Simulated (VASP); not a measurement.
Write the native input for VASP 6.6.1 that does the following.

```
Task                   : single point
Functional             : PBE
Potentials or basis    : VASP PAW PBE potentials, release 64 (Nb_sv, Te)
Cutoff                 : 520 eV
k mesh                 : 10 × 10 × 10
Occupations            : gaussian, width 0.05 eV
Spin                   : collinear spin
Starting moments       : [1.66, 0.0] μB
Dipole correction      : no
Further INCAR settings : ALGO = Normal; EDIFF = 1e-07; NBANDS = 20
```

The structure of NbTe lies in POSCAR:

```
NbTe
1.0
   -0.0318466192      3.1846619175      3.1846619175
    3.1528152983      0.0000000000      3.1528152983
    3.1846619175      3.1846619175     -0.0318466192
Nb Te
1 1
Direct
    0.0000000000      0.0000000000      0.0000000000
    0.2500000000      0.2500000000      0.2500000000
```

One way to write it, as run:

INCAR

```
PREC = Accurate ; ENCUT = 520
EDIFF = 1E-7 ; ISMEAR = 0
SIGMA = 0.05 ; LREAL = F
LASPH = T ; NELM = 150
ALGO = Normal ; ISIF = 2
LWAVE = F ; LCHARG = F
ISPIN = 2 ; MAGMOM = 1.66 0
LORBIT = 11 ; LMAXMIX = 4
GGA = PE ; NBANDS = 20
```

KPOINTS

```
regular mesh
0
Gamma
  10 10 10
```

Potentials or basis: VASP PAW PBE potentials, release 64 (Nb_sv, Te).

Command:

```sh
$ cat potpaw_PBE.64/Nb_sv/POTCAR potpaw_PBE.64/Te/POTCAR > POTCAR
$ mpirun -np 1 vasp_std > vasp.out
```

It gave:

The pressure is -0.1 GPa, the largest force is 0.229 eV/Å and the net moment is 2.21 μB per cell. The site moments are Nb +1.59; Te -0.05 μB and the valence electrons inside the program's atomic spheres are Nb 10.67; Te 3.50.

Wall time 6.6 min on 1 thread of Intel(R) Xeon(R) 6975P-C (Granite Rapids), on a shared host, peak memory 0.49 GiB.
